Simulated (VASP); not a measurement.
# Li2Pt: electric field gradients with LDA

The system is Li2Pt.

```
CELL_PARAMETERS angstrom
4.18600 0.00000 0.00000
-2.09300 3.62518 0.00000
0.00000 0.00000 2.63439
ATOMIC_POSITIONS crystal
Li 0.33333 0.66667 0.50000
Li 0.66667 0.33333 0.50000
Pt 0.00000 0.00000 0.00000
```

This cell differs from its parent crystal: zz strain of -1 %.

| Property | Result |
| --- | --- |
| Program | VASP 6.6.1 |
| Task | electric field gradients |
| Functional | LDA |
| Potentials or basis | VASP PAW LDA potentials, release 64 (Li_sv, Pt) |
| Cutoff | 650 eV |
| k mesh | 9 × 9 × 12 |
| Occupations | fermi-dirac, width 0.03 eV |
| Spin | no spin polarisation |
| Dipole correction | no |
| Further INCAR settings | ALGO = Normal; EDIFF = 1e-08; NBANDS = 15 |

The pressure is -3.4 GPa and the band gap on the k mesh is zero (bands 8 and 9 overlap by 1.84 eV). The largest electric field gradient by atom is Li +0.3; Pt -303.6 V/Å².

Stress tensor (GPa, compression positive):
```
-3.61  0.00  0.00
 0.00 -3.61  0.00
 0.00  0.00 -2.98
```

Levels at points of the mesh, in eV from the Fermi level:
```csv
k point,band 6,band 7,band 8,band 9,band 10,band 11
"(0.00, 0.00, 0.00)",-3.40,-0.63,-0.63,3.73,3.73,6.33
"(0.00, 0.00, 0.50)",-2.18,-2.18,0.60,2.95,6.48,6.48
```

Electric field gradients, principal values (V/Å²):
| atom | least | middle | greatest (by size) |
| --- | --- | --- | --- |
| 1 Li | -0.154 | -0.158 | 0.312 |
| 2 Li | -0.154 | -0.158 | 0.312 |
| 3 Pt | 151.815 | 151.816 | -303.631 |

Wall time 49 s on 1 thread of Intel Xeon 8481C (shared host), peak memory 0.21 GiB.

Caveat: the cell differs from its parent crystal (zz strain of -1 %); the cell stands under tension; without QUAD_EFG the Cq values of the log hold for a quadrupole moment of 1 mb, not for the nuclei; spin-orbit coupling is left out, which moves the levels of the heavy elements.
